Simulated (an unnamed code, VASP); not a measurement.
**Sn: VASP beside the unnamed code**

```
Sn
1.0
     2.80235   -4.74947    0.00000
     2.80235    4.74947    0.00000
     0.00000    0.00000    5.61216
Sn
4
Cartesian
  2.8024 3.3009 0.4406
  2.8024 -1.4486 2.3655
  2.8024 -3.3009 5.1716
  2.8024 1.4486 3.2466
```

Alike in both runs: task relaxation of cell and atoms; functional PBEsol; k mesh 4 × 4 × 4; occupations gaussian, width 0.1 eV; no spin polarisation.

```csv
,VASP,unnamed code
version,VASP 6.6.1,unnamed code
potentials or method,"VASP PAW PBE potentials, release 64 (Sn_d), cutoff 600 eV","scalar-relativistic, plane waves, PAW"
valence electrons in the cell,56,56
```

The unnamed code gave:

| Item | Value |
| --- | --- |
| gap on the k mesh at the Fermi level, each at its own relaxed structure (eV) | none |
| relaxed volume (Å³/atom) | 31.20 |
| relaxed cell length with the largest relative difference (Å) | 5.314 |

Q: Estimate VASP's values.

A: gap on the k mesh at the Fermi level, each at its own relaxed structure (eV): none; relaxed volume (Å³/atom): 31.20; relaxed cell length with the largest relative difference (Å): 5.291.

VASP's potentials were made for PBE, not for PBEsol. A gap of «none» marks a metal or a gap that the smearing closes.

Noted on VASP's run: the volume moved by over 15 %.
